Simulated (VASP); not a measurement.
# Zr in VASP: single point with PBEsol+D3(BJ)

Aim: the single point of Zr with PBEsol+D3(BJ).

Program: VASP 6.6.1. These are calculated values, not measurements. Logs are shortened: lines on timing, memory, paths and dates and some standing lists are left out, and cuts for length are marked.

## 1. The cell of the first run

The cell holds a slab with vacuum, 3 atoms: a = 3.176 Å, b = 3.176 Å, c = 25.130 Å, α = 90.00°, β = 90.00°, γ = 120.00°.

## 2. Single point, PBEsol+D3(BJ)

INCAR

```
PREC = Accurate
ENCUT = 400
EDIFF = 1E-6
ISMEAR = 1
SIGMA = 0.1
LREAL = F
LASPH = T
NELM = 120
ALGO = Normal
ISIF = 2
LWAVE = F
LCHARG = T
LDIPOL = T
IDIPOL = 3
DIPOL = 0.5 0.5 0.376
GGA = PS
IVDW = 12
LELF = T
LVHAR = T
LVACPOTAV = T
NBANDS = 25
GGA_COMPAT = F
NELMDL = -8
```

KPOINTS

```
regular mesh
0
Gamma
  12 12 1
```

POSCAR

```
Zr
1.0
    3.1756117383      0.0000000000      0.0000000000
   -1.5878058692      2.7501604379      0.0000000000
    0.0000000000      0.0000000000     25.1298154914
Zr
3
Direct
    0.3333333333      0.6666666667      0.2785535772
    0.6666666667      0.3333333333      0.3736274017
    0.3333333333      0.6666666667      0.4745762980
```

Potentials or basis: VASP PAW PBE potentials, release 64 (Zr_sv).

Launch:

```console
> cat potpaw_PBE.64/Zr_sv/POTCAR > POTCAR
> mpirun -np 1 vasp_std > vasp.out
```

OUTCAR:

```text
PREC = Accurate
   ENCUT = 400
   EDIFF = 1E-6
   ISMEAR = 1
   LREAL = F
   LASPH = T
   NELM = 120
   ISIF = 2
   GGA = PS
   IVDW = 12
   NELMDL = -8
 IVDW          = 12

 ion  position               nearest neighbor table
   1  0.333  0.667  0.279-   2 3.01   2 3.01   2 3.01
   2  0.667  0.333  0.374-   1 3.01   1 3.01   1 3.01   3 3.13   3 3.13   3 3.13
   3  0.333  0.667  0.475-   2 3.13   2 3.13   2 3.13

  LATTYP: Found a hexagonal cell.
 ALAT       =     3.1756117383
 C/A-ratio  =     7.9133778189

  Lattice vectors:

 A1 = (   3.1756117383,   0.0000000000,   0.0000000000)
 A2 = (  -1.5878058692,   2.7501604379,   0.0000000000)
 A3 = (   0.0000000000,   0.0000000000,  25.1298154914)

Analysis of symmetry for initial positions (statically):
=====================================================================
 Subroutine PRICEL returns:
 Original cell was already a primitive cell.

 Routine SETGRP: Setting up the symmetry group for a
 hexagonal supercell.

 Subroutine GETGRP returns: Found  6 space group operations
 (whereof  6 operations were pure point group operations)
 out of a pool of 24 trial point group operations.

The static configuration has the point symmetry C_3v.

Analysis of symmetry for dynamics (positions and initial velocities):
=====================================================================
 Subroutine PRICEL returns:
 Original cell was already a primitive cell.

 Routine SETGRP: Setting up the symmetry group for a
 hexagonal supercell.

 Subroutine GETGRP returns: Found  6 space group operations
 (whereof  6 operations were pure point group operations)
 out of a pool of 24 trial point group operations.

The dynamic configuration has the point symmetry C_3v.

 Subroutine INISYM returns: Found  6 space group operations
 (whereof  6 operations are pure point group operations),
 and found     1 'primitive' translations

----------------------------------------------------------------------------------------

                                     Primitive cell

  volume of cell :     219.4698

  direct lattice vectors                    reciprocal lattice vectors
     3.175611738  0.000000000  0.000000000     0.314899957  0.181807575  0.000000000
    -1.587805869  2.750160438  0.000000000     0.000000000  0.363615150  0.000000000
     0.000000000  0.000000000 25.129815491     0.000000000  0.000000000  0.039793368

  length of vectors
     3.175611738  3.175611738 25.129815491     0.363615150  0.363615150  0.039793368

  position of ions in fractional coordinates (direct lattice)
     0.333333333  0.666666667  0.278553577
     0.666666667  0.333333333  0.373627402
     0.333333333  0.666666667  0.474576298

  ion indices of the primitive-cell ions
   primitive index   ion index
                 1           1
                 2           2
                 3           3

----------------------------------------------------------------------------------------

 KPOINTS: regular mesh

Automatic generation of k-mesh.
 Grid dimensions read from file:
 generate k-points for:   12   12    1

 Generating k-lattice:

  Cartesian coordinates                     Fractional coordinates (reciprocal lattice)
     0.026241663  0.015150631  0.000000000     0.083333333 -0.000000000  0.000000000
     0.000000000  0.030301262  0.000000000     0.000000000  0.083333333  0.000000000
     0.000000000  0.000000000  0.039793368     0.000000000  0.000000000  1.000000000

  Length of vectors
     0.030301262  0.030301262  0.039793368

  Shift w.r.t. Gamma in fractional coordinates (k-lattice)
     0.000000000  0.000000000  0.000000000

 Subroutine IBZKPT returns following result:
 ===========================================

 Found     19 irreducible k-points:

 Following reciprocal coordinates:
            Coordinates               Weight
  0.000000  0.000000  0.000000      1.000000
  0.083333  0.000000  0.000000      6.000000
  0.166667  0.000000  0.000000      6.000000
  0.250000  0.000000  0.000000      6.000000
  0.333333 -0.000000  0.000000      6.000000
  0.416667  0.000000  0.000000      6.000000
[... 11 lines left out ...]
  0.333333  0.250000  0.000000     12.000000
  0.333333  0.333333  0.000000      2.000000
   k-points           NKPTS =     19   k-points in BZ     NKDIM =     19   number of bands    NBANDS=     25
   number of dos      NEDOS =    301   number of ions     NIONS =      3
   total plane-waves  NPLWV =  96768
   dimension x,y,z NGX =    24 NGY =   24 NGZ =  168
   dimension x,y,z NGXF=    48 NGYF=   48 NGZF=  336
   ions per type =               3
   NGX,Y,Z   is equivalent  to a cutoff of  12.56, 12.56, 11.11 a.u.
   NGXF,Y,Z  is equivalent  to a cutoff of  25.13, 25.13, 22.23 a.u.
 SYSTEM =  unknown system
   PREC   = accura    normal or accurate (medium, high low for compatibility)
   ISTART =      0    job   : 0-new  1-cont  2-samecut
   ICHARG =      2    charge: 1-file 2-atom 10-const
   ISPIN  =      1    spin polarized calculation?
   LNONCOLLINEAR =      F non collinear calculations
   LSORBIT =      F    spin-orbit coupling
   LASPH  =      T    aspherical Exc in radial PAW
   ENCUT  =  400.0 eV  29.40 Ry    5.42 a.u.   5.18  5.18 40.98*2*pi/ulx,y,z
   NELM   =    120;   NELMIN=  2; NELMDL= -8     # of ELM steps
   EDIFF  = 0.1E-05   stopping-criterion for ELM
   LREAL  =      F    real-space projection
   EDIFFG = 0.1E-04   stopping-criterion for IOM
   NSW    =      0    number of steps for IOM
   IBRION =     -1    ionic relax: 0-MD 1-quasi-New 2-CG
   NFREE  =      0    steps in history (QN), initial steepest desc. (CG)
   ISIF   =      2    stress and relaxation
   ISYM   =      2    0-nonsym 1-usesym 2-fastsym
   POTIM  = 0.5000    time-step for ionic-motion
   TEBEG  =    0.0;   TEEND  =   0.0 temperature during run
   PSTRESS=    0.0 pullay stress
   NELECT =      36.0000    total number of electrons
   NUPDOWN=      -1.0000    fix difference up-down
   EMIN   =  10.00;   EMAX   =-10.00  energy-range for DOS
   EFERMI =   0.00;   METHOD = LEGACY
   ISMEAR =     1;   SIGMA  =   0.10  broadening in eV -4-tet -1-fermi 0-gaus
   EFERMI_NEDOS =   21; number of points for ismear=-14 and -15
   IALGO  =     38    algorithm
   IMIX   =      4    mixing-type and parameters
     AMIX     =   0.40;   BMIX     =  1.00
     AMIX_MAG =   1.60;   BMIX_MAG =  1.00
  volume/ion in A,a.u.               =      73.16       493.69
  Fermi-wavevector in a.u.,A,eV,Ry     =   0.896157  1.693491 10.926802  0.803097
  Thomas-Fermi vector in A             =   2.018580
   LORBIT       =      0    0 simple, 1 ext, 2 COOP (PROOUT), +10 PAW based schemes
   GGA     = PS    functional components
   LHFCALC =     F    Hartree Fock is set to
   AEXX    =    0.0000 exact exchange contribution
   IVDW    =    12    specifies the selected vdW correction
   LEPSILON=     F    determine dielectric tensor
   LRPA    =     F    only Hartree local field effects (RPA)
 non-spin polarized calculation
 Methfessel and Paxton  Order N= 1 SIGMA  =   0.10
  energy-cutoff  :      400.00
  volume of cell :      219.47
 maximum number of plane-waves:      4018
 NGX is ok and might be reduce to    24

 dipolmoment           0.000000      0.000000      0.007008 electrons x Angstroem

 number of electron      35.9999999 magnetization

 dipolmoment           0.000000      0.000000     -0.006897 electrons x Angstroem

 Free energy of the ion-electron system (eV)
  ---------------------------------------------------
  ext. energy  EPLUGINS =         0.00000000
  ---------------------------------------------------
  free energy    TOTEN  =       -25.31698448 eV

  energy without entropy =      -25.31614544  energy(sigma->0) =      -25.31670480

 E-fermi :  -0.0875     XC(G=0):  -4.2649

 val. band max:       -0.1196078595   @ k =   0.3333  -0.0000   0.0000
 cond. band min:      -0.0857225765   @ k =   0.4167   0.0833   0.0000
 fundamental gap:      0.0338852829
 Fermi energy:        -0.0874813172

 k-point     1 :       0.0000    0.0000    0.0000
  band No.  band energies     occupation
      1     -48.7747      2.00000
      2     -48.7343      2.00000
      3     -48.2602      2.00000
      4     -27.1864      2.00000
      5     -26.8994      2.00000
      6     -26.3764      2.00000
[... 17 lines left out ...]
     24       1.3739     -0.00000
     25       1.3984     -0.00000

 k-point     2 :       0.0833    0.0000    0.0000
  band No.  band energies     occupation
      1     -48.7674      2.00000
      2     -48.7268      2.00000
      3     -48.2540      2.00000
      4     -27.1684      2.00000
      5     -26.8972      2.00000
      6     -26.4349      2.00000
[... 17 lines left out ...]
     24       1.4434     -0.00000
     25       1.5385     -0.00000

 k-point     3 :       0.1667    0.0000    0.0000
  band No.  band energies     occupation
      1     -48.7475      2.00000
      2     -48.7062      2.00000
      3     -48.2370      2.00000
      4     -27.1195      2.00000
      5     -26.8957      2.00000
      6     -26.5924      2.00000
[... 17 lines left out ...]
     24       1.5349     -0.00000
     25       2.0120      0.00000

 k-point     4 :       0.2500    0.0000    0.0000
  band No.  band energies     occupation
      1     -48.7203      2.00000
      2     -48.6779      2.00000
      3     -48.2138      2.00000
      4     -27.0626      2.00000
      5     -26.9114      2.00000
      6     -26.7855      2.00000
[... 17 lines left out ...]
     24       2.1510      0.00000
     25       2.5221      0.00000
[... 337 lines left out ...]
 k-point    17 :       0.2500    0.2500    0.0000
  band No.  band energies     occupation
      1     -48.6657      2.00000
      2     -48.6201      2.00000
      3     -48.1670      2.00000
      4     -27.0963      2.00000
      5     -27.0254      2.00000
      6     -26.9672      2.00000
[... 17 lines left out ...]
     24       2.9702      0.00000
     25       3.1301      0.00000

 k-point    18 :       0.3333    0.2500    0.0000
  band No.  band energies     occupation
      1     -48.6557      2.00000
      2     -48.6094      2.00000
      3     -48.1584      2.00000
      4     -27.0960      2.00000
      5     -27.0439      2.00000
      6     -26.9610      2.00000
[... 17 lines left out ...]
     24       3.4120      0.00000
     25       3.5560      0.00000

 k-point    19 :       0.3333    0.3333    0.0000
  band No.  band energies     occupation
      1     -48.6520      2.00000
      2     -48.6055      2.00000
      3     -48.1552      2.00000
      4     -27.0336      2.00000
      5     -26.9720      2.00000
      6     -26.9519      2.00000
[... 17 lines left out ...]
     24       3.5219      0.00000
     25       3.7477      0.00000

------------------------ aborting loop because EDIFF is reached ----------------------------------------

 Edisp (eV)   -1.13435

 E8    (eV) :    -0.8562

  FORCE on cell =-STRESS in cart. coord.  units (eV):
  Direction    XX          YY          ZZ          XY          YZ          ZX
  --------------------------------------------------------------------------------------
  -------------------------------------------------------------------------------------
  Total      -2.73158    -2.73158    -0.32427     0.00000     0.00000    -0.00000
  in kB     -19.94116   -19.94116    -2.36725     0.00000     0.00000    -0.00000
  external pressure =      -14.08 kB  Pullay stress =        0.00 kB

 VOLUME and BASIS-vectors are now :
 -----------------------------------------------------------------------------
  energy-cutoff  :      400.00
  volume of cell :      219.47
      direct lattice vectors                 reciprocal lattice vectors
     3.175611738  0.000000000  0.000000000     0.314899957  0.181807575  0.000000000
    -1.587805869  2.750160438  0.000000000     0.000000000  0.363615150  0.000000000
     0.000000000  0.000000000 25.129815491     0.000000000  0.000000000  0.039793368

 POSITION                                       TOTAL-FORCE (eV/Angst)
 -----------------------------------------------------------------------------------
     -0.00000      1.83344      7.00000        -0.000000      0.000000     -0.198422
      1.58781      0.91672      9.38919         0.000000      0.000000      0.461708
     -0.00000      1.83344     11.92601         0.000000      0.000000     -0.263285
 -----------------------------------------------------------------------------------
    total drift:                                0.000000     -0.000000     -0.000007

  FREE ENERGIE OF THE ION-ELECTRON SYSTEM (eV)
  ---------------------------------------------------
  free  energy   TOTEN  =       -26.4513328242 eV

  energy  without entropy=      -26.4504937879  energy(sigma->0) =      -26.45105315

 vacuum level on the upper side and lower side of the slab         4.161         4.304
```

It took 3 min on 1 thread of Intel Xeon 8481C, shared host; peak memory 0.3 GiB.

What came out:

- Free energy: -26.4513 eV
- Largest force: 0.462 eV/Å
- Band gap on the k mesh: zero (bands 18 and 19 overlap by 1.18 eV)
- Dispersion energy per atom: -0.378 eV

Forces on the atoms (eV/Å):
```
Zr   0.000  0.000 -0.198
Zr   0.000  0.000  0.462
Zr   0.000  0.000 -0.263
```

Levels at points of the mesh, in eV from the Fermi level:
```csv
k point,band 15,band 16,band 17,band 18,band 19,band 20,band 21,band 22
"(0.00, 0.00, 0.00)",-3.07,-0.05,0.07,0.90,0.90,0.97,0.99,0.99
"(0.50, 0.00, 0.00)",-2.38,-1.43,-0.93,0.05,1.09,1.24,1.64,2.11
```

Caveat: the PAW data sets were made with another functional, which shifts forces and pressure a little.

The gap in the log of VASP goes by the Fermi energy; the results here count the filled bands.